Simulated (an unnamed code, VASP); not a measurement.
**BaSr2O2: VASP beside the unnamed code**

```
Ba Sr O
1.0
     0.00000    4.81001    4.91132
     3.22656    0.00000    4.91132
     3.22656    4.81001    0.00000
Ba Sr O
1 2 2
Direct
  0.50000 0.50000 0.50000
  0.15837 0.84163 0.15837
  0.84163 0.15837 0.84163
  0.25000 0.25000 0.75000
  0.75000 0.75000 0.25000
```

Alike in both runs: task relaxation of cell and atoms; functional PBE; k mesh 4 × 4 × 4; occupations gaussian, width 0.1 eV; no spin polarisation.

|  | VASP | unnamed code |
| --- | --- | --- |
| version | VASP 6.6.1 | unnamed code |
| potentials or method | VASP PAW PBE potentials, release 64 (Ba_sv, Sr_sv, O) | scalar-relativistic, plane waves, PAW |
| plane-wave cutoff (eV) | 600 | 420 |
| valence electrons in the cell | 42 | 42 |

```tsv
	VASP	unnamed code	unnamed code less VASP
gap on the k mesh at the Fermi level, each at its own relaxed structure (eV)	none	none	-
relaxed volume (Å³/atom)	38.37	40.39	+2.027
relaxed length of the cell vector where the two differ most in proportion (Å)	7.346	7.638	+0.2922
```

A gap of «none» marks a metal or a gap that the smearing closes. One of these differences is far larger than is usual between the two programs; its cause wasn't traced.

Spin-orbit coupling is off throughout. Noted on VASP's run: the volume moved by over 15 %.

How long it took:

- unnamed code: 110 s of wall time on 1 thread of an Arm Neoverse V1, started by `dft run input.yaml --threads 1 --pin off --max-ram 2560MiB --backend cpu --events-out ev --progress --plain --runs-dir out`.

Each run was timed once on a host shared with other jobs, which can slow it. The unnamed code's time covers its whole relaxation, of 16 steps. The unnamed code was a development build.
